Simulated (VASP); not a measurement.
Ta:

```
Ta
1.0
     0.00000    2.05074    2.05074
     2.05074    0.00000    2.05074
     2.05074    2.05074    0.00000
Ta
1
Direct
  0.00000 0.00000 0.00000
```

This isn't the form of Ta at room conditions, which is bcc.

```yaml
Program: VASP 6.6.1
Task: relaxation of cell and atoms
Functional: LDA
Potentials_or_basis: VASP PAW LDA potentials, release 64 (Ta_pv)
Cutoff: 500 eV
k_mesh: 17 × 17 × 17
Occupations: fermi-dirac, width 0.08 eV
Spin: no spin polarisation
```

At the start: pressure 7.3 GPa; volume 17.25 Å³/atom.

**Question.** How do energy, volume and symmetry change on relaxing?

**Answer.** Over 4 steps the energy falls by 12.8 meV/atom and the volume is 17.82 Å³/atom (+3.3 %); space group Fm-3m (No. 225, to 0.1 Å) before and after.

The path:
```csv
step,energy change (eV),largest force (eV/Å),pressure (GPa),volume (Å³)
1,0.0000,0.0000,7.34,17.25
2,0.0588,0.0000,-14.55,19.30
3,-0.0128,0.0000,-0.20,17.84
4,-0.0128,0.0000,-0.01,17.82
```

Final structure:
```yaml
crystal:
  lattice:
    - [0.00000, 2.07316, 2.07316]
    - [2.07316, 0.00000, 2.07316]
    - [2.07316, 2.07316, 0.00000]
  atoms:
    - { symbol: Ta, position: [0.00000, 0.00000, 0.00000] }
```

Time and hardware: the LDA cell relaxation behind this needed 49 s of wall time on one MPI rank of Intel Xeon 8481C. The command was `mpirun -np 1 vasp_std > vasp.out`. The host was shared with other jobs.
